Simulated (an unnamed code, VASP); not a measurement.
## Two plane-wave programs on Mg2NCl

```
Mg N Cl
1.0
     1.66067    0.95879    6.00298
    -1.66067    0.95879    6.00298
     0.00000   -1.91757    6.00298
Mg N Cl
2 1 1
Direct
  0.22282 0.22282 0.22282
  0.77719 0.77719 0.77719
  0.50000 0.50000 0.50000
  0.95782 0.01209 0.01209
```

Change from the starting cell: all Cl atoms moved +0.150 Å, as atom 4 towards its neighbour atom 1 (Mg) at 2.764 Å.

Alike in both runs: task single point; functional PBE; k mesh 9 × 9 × 9; occupations gaussian, width 0.05 eV; no spin polarisation.

|  | VASP | unnamed code |
| --- | --- | --- |
| version | VASP 6.6.1 | unnamed code |
| potentials or method | VASP PAW PBE potentials, release 64 (Mg, N, Cl), cutoff 520 eV | scalar-relativistic, plane waves, PAW |
| valence electrons in the cell | 16 | 32 |

The unnamed code gave:

```
gap on the k mesh at the Fermi level (eV)                     : 2.23
least direct gap on the mesh (eV)                             : 2.23
pressure (GPa)                                                : 0.2
traceless stress, the component that is largest in VASP (GPa) : 0.24
rms of the force components (eV/Å)                            : 0.147
```

What did VASP give for the same quantities?

gap on the k mesh at the Fermi level (eV): 2.19; least direct gap on the mesh (eV): 2.19; pressure (GPa): -0.1; traceless stress, the component that is largest in VASP (GPa): 0.24; rms of the force components (eV/Å): 0.150.

Atom by atom the forces differ by 0.020 eV/Å (rms over components). The functional is the same, so the differences come from potentials, cutoffs and numerics. VASP's potentials hold 16 valence electrons a cell and the unnamed code's 32, so a difference there can come from the potentials and not from the codes.
